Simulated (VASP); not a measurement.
## ZnSnN: single point with PBE

ZnSnN:

```xyz
3
Lattice="3.3345 0.2960 -0.0335 0.4761 3.3332 -0.1337 0.0172 0.2067 4.5535" Properties=species:S:1:pos:R:3 pbc="T T T"
Zn    1.9196    1.9340    2.6242
Sn   -0.0025    0.0114    0.2117
N     1.6726    0.2239    1.6173
```

```
Program             : VASP 6.6.1
Task                : single point
Functional          : PBE
Potentials or basis : VASP PAW PBE potentials, release 64 (Zn, Sn_d, N)
Cutoff              : 520 eV
k mesh              : 6 × 6 × 4
Occupations         : gaussian, width 0.1 eV
Spin                : no spin polarisation
```

The pressure is 0.4 GPa and the largest force is 0.051 eV/Å. The band gap on the k mesh is zero (an odd number of electrons rules out a gap without spin polarisation).

Forces in eV/Å, atoms in the order of the input:
```
Zn  -0.002  0.000  0.051
Sn   0.004 -0.002 -0.013
N   -0.002  0.001 -0.037
```

Stress tensor (GPa, compression positive):
```
 0.14  0.33  0.05
 0.33  0.56 -0.12
 0.05 -0.12  0.46
```

Levels at points of the mesh, in eV from the Fermi level:
```tsv
k point	band 14	band 15	band 16	band 17	band 18	band 19
(0.00, 0.00, 0.00)	-2.56	-2.04	1.84	4.07	5.01	7.09
(0.50, 0.00, 0.00)	-2.39	-1.82	-1.63	1.65	4.20	6.19
(0.00, 0.50, 0.00)	-3.22	-2.27	-1.15	2.11	4.21	6.57
(0.50, 0.50, 0.00)	-3.45	-2.31	-1.24	1.37	2.54	4.77
(0.00, 0.00, 0.50)	-1.72	-1.17	-0.67	4.40	5.68	6.68
(0.50, 0.00, 0.50)	-4.61	-1.63	1.19	3.24	3.95	5.69
(0.00, 0.50, 0.50)	-4.02	-2.09	-0.07	2.21	3.87	6.29
(0.50, 0.50, 0.50)	-4.43	-2.38	-0.89	1.37	1.83	4.10
```

Wall time 38 s on 1 thread of Intel(R) Xeon(R) 6975P-C (Granite Rapids), on a shared host, peak memory 0.23 GiB.

Caveat: spin-orbit coupling is left out, which moves the levels of the heavy elements.
